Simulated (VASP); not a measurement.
# SrO (Fm-3m) in VASP: single point with RPBE

Aim: the single point of SrO with RPBE.

All numbers are computed with VASP 6.6.1; they aren't measurements. Logs are shortened: lines on timing, memory, paths and dates and some standing lists are left out, and cuts for length are marked.

### 1 The cell of the first run

Symmetry: Fm-3m, No. 225, cubic system. The conventional cell has a = 5.256 Å, b = 5.256 Å, c = 5.256 Å, α = 90.00°, β = 90.00°, γ = 90.00°. Within 3.5 Å of Sr (site symmetry m-3m) lie 6 O at 2.63 Å. O (site symmetry m-3m) has 6 Sr at 2.63 Å within 3.5 Å.

### 2 Single point, RPBE

The input, INCAR:

```
ALGO = Normal
EDIFF = 1E-6
ENCUT = 600
GGA = RP
GGA_COMPAT = False
ISIF = 2
ISMEAR = 0
LASPH = True
LCHARG = False
LREAL = False
LWAVE = False
NBANDS = 15
NELM = 120
PREC = Accurate
SIGMA = 0.01
```

The input, KPOINTS:

```
k-points
0
Gamma
  7 7 7
```

The input, POSCAR:

```
SrO
1.0
    0.0000000000      2.6281922741      2.6281922741
    2.6281922741      0.0000000000      2.6281922741
    2.6281922741      2.6281922741      0.0000000000
Sr O
1 1
Direct
    0.5000000000      0.5000000000      0.5000000000
    0.0000000000      0.0000000000      0.0000000000
```

Potentials or basis: VASP PAW PBE potentials, release 64 (Sr_sv, O).

Run with:

```console
cat potpaw_PBE.64/Sr_sv/POTCAR potpaw_PBE.64/O/POTCAR > POTCAR
mpirun -np 1 vasp_std > vasp.out
```

OUTCAR:

```text
EDIFF = 1E-6
   ENCUT = 600
   GGA = RP
   ISIF = 2
   ISMEAR = 0
   LASPH = True
   LREAL = False
   NELM = 120
   PREC = Accurate

 ion  position               nearest neighbor table
   1  0.500  0.500  0.500-   2 2.63   2 2.63   2 2.63   2 2.63   2 2.63   2 2.63
   2  0.000  0.000  0.000-   1 2.63   1 2.63   1 2.63   1 2.63   1 2.63   1 2.63

  LATTYP: Found a face centered cubic cell.
 ALAT       =     5.2563845482

  Lattice vectors:

 A1 = (   0.0000000000,   2.6281922741,   2.6281922741)
 A2 = (   2.6281922741,   0.0000000000,   2.6281922741)
 A3 = (   2.6281922741,   2.6281922741,   0.0000000000)

Analysis of symmetry for initial positions (statically):
=====================================================================
 Subroutine PRICEL returns:
 Original cell was already a primitive cell.

 Routine SETGRP: Setting up the symmetry group for a
 face centered cubic supercell.

 Subroutine GETGRP returns: Found 48 space group operations
 (whereof 48 operations were pure point group operations)
 out of a pool of 48 trial point group operations.

The static configuration has the point symmetry O_h .

Analysis of symmetry for dynamics (positions and initial velocities):
=====================================================================
 Subroutine PRICEL returns:
 Original cell was already a primitive cell.

 Routine SETGRP: Setting up the symmetry group for a
 face centered cubic supercell.

 Subroutine GETGRP returns: Found 48 space group operations
 (whereof 48 operations were pure point group operations)
 out of a pool of 48 trial point group operations.

The dynamic configuration has the point symmetry O_h .

 Subroutine INISYM returns: Found 48 space group operations
 (whereof 48 operations are pure point group operations),
 and found     1 'primitive' translations

----------------------------------------------------------------------------------------

                                     Primitive cell

  volume of cell :      36.3079

  direct lattice vectors                    reciprocal lattice vectors
     0.000000000  2.628192274  2.628192274    -0.190244833  0.190244833  0.190244833
     2.628192274  0.000000000  2.628192274     0.190244833 -0.190244833  0.190244833
     2.628192274  2.628192274  0.000000000     0.190244833  0.190244833 -0.190244833

  length of vectors
     3.716825159  3.716825159  3.716825159     0.329513716  0.329513716  0.329513716

  position of ions in fractional coordinates (direct lattice)
     0.500000000  0.500000000  0.500000000
     0.000000000  0.000000000  0.000000000

[... 83 lines left out ...]
   NUPDOWN=      -1.0000    fix difference up-down
   EMIN   =  10.00;   EMAX   =-10.00  energy-range for DOS
   EFERMI =   0.00;   METHOD = LEGACY
   ISMEAR =     0;   SIGMA  =   0.01  broadening in eV -4-tet -1-fermi 0-gaus
   EFERMI_NEDOS =   21; number of points for ismear=-14 and -15
   IALGO  =     38    algorithm
   IMIX   =      4    mixing-type and parameters
     AMIX     =   0.40;   BMIX     =  1.00
     AMIX_MAG =   1.60;   BMIX_MAG =  1.00
  volume/ion in A,a.u.               =      18.15       122.51
  Fermi-wavevector in a.u.,A,eV,Ry     =   1.245798  2.354217 21.116420  1.552013
  Thomas-Fermi vector in A             =   2.380004
   LORBIT       =      0    0 simple, 1 ext, 2 COOP (PROOUT), +10 PAW based schemes
   GGA     = RP    functional components
   LHFCALC =     F    Hartree Fock is set to
   AEXX    =    0.0000 exact exchange contribution
   IVDW    =     0    specifies the selected vdW correction
   LEPSILON=     F    determine dielectric tensor
   LRPA    =     F    only Hartree local field effects (RPA)
 non-spin polarized calculation
 Gauss-broadening in eV      SIGMA  =   0.01
  energy-cutoff  :      600.00
  volume of cell :       36.31
 maximum number of plane-waves:      1243
 NGX is ok and might be reduce to    30

 number of electron      16.0000004 magnetization

 Free energy of the ion-electron system (eV)
  ---------------------------------------------------
  ext. energy  EPLUGINS =         0.00000000
  ---------------------------------------------------
  free energy    TOTEN  =       -11.39013189 eV

  energy without entropy =      -11.39013189  energy(sigma->0) =      -11.39013189

 E-fermi :   1.6553     XC(G=0):  -9.4587

 val. band max:        1.5484205377   @ k =   0.0000   0.0000   0.0000
 cond. band min:       5.0446450886   @ k =   0.4286   0.4286   0.0000
 fundamental gap:      3.4962245509
 Fermi energy:         1.6553300496

 k-point     1 :       0.0000    0.0000    0.0000
  band No.  band energies     occupation
      1     -31.1867      2.00000
      2     -13.5536      2.00000
      3     -12.8942      2.00000
      4     -12.8942      2.00000
      5     -12.8942      2.00000
      6       1.5484      2.00000
      7       1.5484      2.00000
      8       1.5484      2.00000
      9       5.2548      0.00000
     10       7.6688      0.00000
     11       7.6688      0.00000
     12       7.6688      0.00000
     13       9.6353      0.00000
     14       9.6353      0.00000
[... 329 lines left out ...]
      2     -14.3176      2.00000
      3     -13.4504      2.00000
      4     -13.2487      2.00000
      5     -12.2740      2.00000
      6       0.4871      2.00000
      7       0.9917      2.00000
      8       1.0342      2.00000
      9       7.0586      0.00000
     10       8.1018      0.00000
     11       9.8103      0.00000
     12      11.6645      0.00000
     13      12.2353      0.00000
     14      13.7031      0.00000
     15      15.4060      0.00000

------------------------ aborting loop because EDIFF is reached ----------------------------------------

  FORCE on cell =-STRESS in cart. coord.  units (eV):
  Direction    XX          YY          ZZ          XY          YZ          ZX
  --------------------------------------------------------------------------------------
  -------------------------------------------------------------------------------------
  Total        0.0872805      0.0872805      0.0872805      0.0000000      0.0000000     -0.0000000
  in kB        3.8514688      3.8514688      3.8514688      0.0000000      0.0000000     -0.0000000
  external PRESSURE =       3.8514688 kB  Pullay stress =       0.0000000 kB

 VOLUME and BASIS-vectors are now :
 -----------------------------------------------------------------------------
  energy-cutoff  :      600.00
  volume of cell :       36.31
      direct lattice vectors                 reciprocal lattice vectors
     0.000000000  2.628192274  2.628192274    -0.190244833  0.190244833  0.190244833
     2.628192274  0.000000000  2.628192274     0.190244833 -0.190244833  0.190244833
     2.628192274  2.628192274  0.000000000     0.190244833  0.190244833 -0.190244833

 POSITION                                       TOTAL-FORCE (eV/Angst)
 -----------------------------------------------------------------------------------
      2.62819      2.62819      2.62819         0.000000      0.000000      0.000000
      0.00000      0.00000      0.00000        -0.000000     -0.000000     -0.000000
 -----------------------------------------------------------------------------------
    total drift:                               -0.000000      0.000000      0.000000

  FREE ENERGIE OF THE ION-ELECTRON SYSTEM (eV)
  ---------------------------------------------------
  free  energy   TOTEN  =       -11.3901318915 eV

  energy  without entropy=      -11.3901318915  energy(sigma->0) =      -11.39013189
```

Run time: 19 s. Hardware: 1 thread of Intel Xeon 8481C, shared host; peak memory 0.17 GiB.

What came out:

| Item | Value |
| --- | --- |
| Free energy | -11.3901 eV |
| Pressure | 0.4 GPa |
| Band gap on the k mesh | 3.50 eV (least direct gap 3.63 eV) |

Caveat: the PAW data sets were made with another functional, which shifts forces and pressure a little; an odd mesh through Γ misses points on the zone boundary, where band edges can lie.
